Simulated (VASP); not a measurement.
## PbS2: single point with PBE

PbS2:

```
Pb S
1.0
     1.90988    1.10267    5.89738
    -1.90988    1.10267    5.89738
     0.00000   -2.20534    5.89738
Pb S
1 2
Direct
  0.00000 0.00000 0.00000
  0.24725 0.24725 0.24725
  0.75275 0.75275 0.75275
```

```yaml
Program: VASP 6.6.1
Task: single point
Functional: PBE
Potentials_or_basis: VASP PAW PBE potentials, release 64 (Pb_d, S)
Cutoff: 500 eV
k_mesh: 6 × 6 × 6
Occupations: fermi-dirac, width 0.02 eV
Spin: non-collinear spin, zero start, spin-orbit coupling
Starting_moments: "[[0.0, 0.0, 0.0], [0.0, 0.0, 0.0], [0.0, 0.0, 0.0]] μB"
```

```json
{
 "Pressure": "2.6 GPa",
 "Largest force": "0.163 eV/Å",
 "Net moment": "0.00 μB per cell",
 "Valence electrons inside the program's atomic spheres": "Pb 11.90; S 3.66"
}
```

Forces in eV/Å, atoms in the order of the input:
```
Pb   0.000  0.000  0.000
S    0.000  0.000 -0.163
S    0.000  0.000  0.163
```

Stress tensor (GPa, compression positive):
```
2.66 0.00 0.00
0.00 2.66 0.00
0.00 0.00 2.44
```

Moments on the atoms (μB; x, y, z):
```
Pb  0.00 0.00 0.00
S   0.00 0.00 0.00
S   0.00 0.00 0.00
```

It took 14 min on 1 thread of Intel Xeon 8259CL (shared host), peak memory 0.78 GiB.
